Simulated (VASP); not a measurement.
Set up this calculation in VASP 6.6.1, as the native input.

| Property | Result |
| --- | --- |
| Task | single point |
| Functional | PBE |
| Dispersion | D3(BJ) |
| Potentials or basis | VASP PAW PBE potentials, release 64 (O_h, H_h) |
| Cutoff | 1000 eV |
| k mesh | 3 × 3 × 1 |
| Occupations | gaussian, width 0.1 eV |
| Spin | no spin polarisation |
| Dipole correction | yes |
| Further INCAR settings | ALGO = Normal; EDIFF = 1e-06; NBANDS = 11; NELMDL = -8 |

The structure of OH2 lies in POSCAR:

```
H2O
1.0
    9.0651812798      0.0000000000      0.0000000000
   -4.5325906399      8.2023281398      0.0000000000
    0.0000000000      0.0000000000     23.8924415716
O H
1 2
Direct
    1.2017224714      0.8241222846      0.6683728480
    1.1319978795      0.7092865502      0.6586254099
    1.1274028677      0.8706672685      0.6618549998
```

One way to write it, as run:

INCAR

```
SYSTEM = H2O
PREC = Accurate ; ENCUT = 1000
EDIFF = 1E-6 ; ISMEAR = 0
SIGMA = 0.1 ; LREAL = .FALSE.
LASPH = .TRUE. ; NELM = 120
ALGO = Normal ; ISIF = 2
LWAVE = .FALSE. ; LCHARG = .TRUE.
LDIPOL = .TRUE. ; IDIPOL = 3
DIPOL = 0.5 0.5 0.663 ; GGA = PE
IVDW = 12 ; LELF = .TRUE.
LVHAR = .TRUE. ; LVACPOTAV = .TRUE.
NBANDS = 11 ; GGA_COMPAT = .FALSE.
NELMDL = -8
```

KPOINTS

```
Automatic mesh
0
G
  3 3 1
  0 0 0
```

Potentials or basis: VASP PAW PBE potentials, release 64 (O_h, H_h).

Command:

```sh
$ cat potpaw_PBE.64/O_h/POTCAR potpaw_PBE.64/H_h/POTCAR > POTCAR
$ mpirun -np 1 vasp_std > vasp.out
```

Results of the run:

| Property | Result |
| --- | --- |
| Largest force | 0.399 eV/Å |
| Gap between the frontier levels | 6.10 eV |
| Dispersion energy per atom | -0.003 eV |
| Ionisation potential of the upper face | 7.40 eV |

It took 21 min on 1 thread of Intel(R) Xeon(R) Platinum 8375C CPU @ 2.90GHz (Ice Lake), with other jobs on the host, peak memory 3.1 GiB.
